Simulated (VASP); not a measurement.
Input of a VASP 6.6.1 run:

The input INCAR:

```
SYSTEM = HfTi2Ge3
PREC = Accurate ; ENCUT = 500
EDIFF = 1E-6 ; ISMEAR = 0
SIGMA = 0.2 ; LREAL = .False.
LASPH = .True. ; NELM = 120
ALGO = Normal ; ISIF = 2
LWAVE = .False. ; LCHARG = .False.
GGA = PE ; NBANDS = 47
GGA_COMPAT = .False.
```

KPOINTS

```
Automatic mesh
0
Gamma
  4 4 2
  0 0 0
```

The input POSCAR:

```
HfTi2Ge3
1.0
    5.0242717437      0.0000000000      0.0000000000
    0.0000000000      5.0242717437      0.0000000000
    0.0000000000      0.0000000000      7.5310730572
Hf Ti Ge
1 2 3
Direct
    0.5000000000      0.5000000000      0.5000000000
    0.5000000000      0.5000000000      0.8458136359
    0.5000000000      0.5000000000      0.1541863641
    0.0000000000      0.5000000000      0.0000000000
    0.5000000000      0.0000000000      0.0000000000
    0.0000000000      0.0000000000      0.0000000000
```

Potentials or basis: VASP PAW PBE potentials, release 64 (Hf_pv, Ti_sv, Ge_d).

The run is started by

```bash
$ cat potpaw_PBE.64/Hf_pv/POTCAR potpaw_PBE.64/Ti_sv/POTCAR potpaw_PBE.64/Ge_d/POTCAR > POTCAR
$ mpirun -np 1 vasp_std > vasp.out
```

Task: Estimate the largest force.

Result: 0.074 eV/Å.

Task: Estimate the band gap on the k mesh.

Result: Zero (bands 38 and 39 overlap by 0.25 eV).

Task: Predict the pressure.

Result: -0.1 GPa.

Forces in eV/Å, atoms in the order of the input:
```
Hf   0.000  0.000  0.000
Ti   0.000  0.000 -0.074
Ti   0.000  0.000  0.074
Ge   0.000  0.000  0.000
Ge   0.000  0.000  0.000
Ge   0.000  0.000  0.000
```

Caveat: the k points lie up to 0.42 Å⁻¹ apart; spin-orbit coupling is left out, which moves the levels of the heavy elements.

Cost: the PBE single point behind this (6 atoms in its input) took 2.1 min of wall time on one MPI rank of Intel Xeon 8481C. The host was shared with other jobs, which can slow a run.
